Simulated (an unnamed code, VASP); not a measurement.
ScAl3N4: VASP beside the unnamed code

```xyz
8
Lattice="-3.2093 0.0000 0.0000 0.0000 5.6061 -0.0023 1.6047 -2.8010 -5.0353" Properties=species:S:1:pos:R:3 pbc="T T T"
Sc    0.0000    1.8531   -0.0605
Al   -1.6047    4.6888   -0.0025
Al   -1.6047    0.9153   -2.5576
Al    0.0000    3.7620   -2.4820
N    -1.6047   -0.9487   -3.0253
N     0.0000    1.8908   -3.0778
N    -1.6047    0.8180   -0.6779
N     0.0000    3.8442   -0.5733
```

Alike in both runs: functional PBEsol; k mesh 6 × 6 × 6; occupations gaussian, width 0.1 eV; no spin polarisation.

The unnamed code relaxed the structure, and its values are those at the end. VASP's run is a single point on that final structure, the one shown.

|  | VASP | unnamed code |
| --- | --- | --- |
| version | VASP 6.6.1 | unnamed code |
| potentials or method | VASP PAW PBE potentials, release 64 (Sc_sv, Al, N) | scalar-relativistic, plane waves, PAW |
| plane-wave cutoff (eV) | 520 | 420 |
| valence electrons in the cell | 40 | 40 |

|  | VASP | unnamed code | unnamed code less VASP |
| --- | --- | --- | --- |
| gap on the k mesh at the Fermi level (eV) | 3.63 | 3.61 | -0.018 |
| least direct gap on the mesh (eV) | 3.74 | 3.72 | -0.019 |
| pressure (GPa) | 0.2 | 0.0 | -0.24 |
| rms of the force components (eV/Å) | 0.021 | 0.008 | -0.0129 |

VASP's potentials were made for PBE, not for PBEsol, and the unnamed code warns of the same on its side.

Cost of the runs:

- unnamed code: 7.3 s of wall time on 8 threads of an Intel Xeon 6975P-C (Granite Rapids), started by `dft run input.yaml --threads 8 --pin off --max-ram 22528MiB --backend cpu --events-out ev --progress --plain --runs-dir out`.

Each run was timed once on a host shared with other jobs, which can slow it. The unnamed code's time covers its whole relaxation, of 6 steps. The unnamed code was a development build.
